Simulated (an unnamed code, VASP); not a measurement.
# Two plane-wave programs on InSb

```
CELL_PARAMETERS angstrom
0.00000 3.31661 3.31661
3.31661 0.00000 3.31661
3.31661 3.31661 0.00000
ATOMIC_POSITIONS crystal
In 0.00000 0.00000 0.00000
Sb 0.25000 0.25000 0.25000
```

Alike in both runs: task single point; functional PBE; k mesh 4 × 4 × 4; no spin polarisation.

```csv
,VASP,unnamed code
version,VASP 6.6.1,unnamed code
potentials or method,"VASP PAW PBE potentials, release 64 (In_d, Sb)","scalar-relativistic, plane waves, PAW"
plane-wave cutoff (eV),500,420
occupations,"methfessel-paxton of order 1, width 0.04 eV","cold, width 0.04 eV"
valence electrons in the cell,18,28
```

```tsv
	VASP	unnamed code	unnamed code less VASP
gap on the k mesh at the Fermi level (eV)	none	none	-
pressure (GPa)	0.4	0.5	+0.02
```

A gap of «none» marks a metal or a gap that the smearing closes. VASP's potentials hold 18 valence electrons a cell and the unnamed code's 28, so a difference there can come from the potentials and not from the codes.

The k mesh is coarse, so the values compare programs but aren't converged. Spin-orbit coupling is off throughout.

How long it took:

- unnamed code: 3.2 s of wall time on 1 thread (processor not recorded), started by `dft run input.yaml --threads 1 --pin off --max-ram 1331MiB --backend cpu --events-out ev --progress --plain --runs-dir out`.

Each run was timed once on a host shared with other jobs, which can slow it. A run may also have computed things that aren't shown. The unnamed code was a development build.
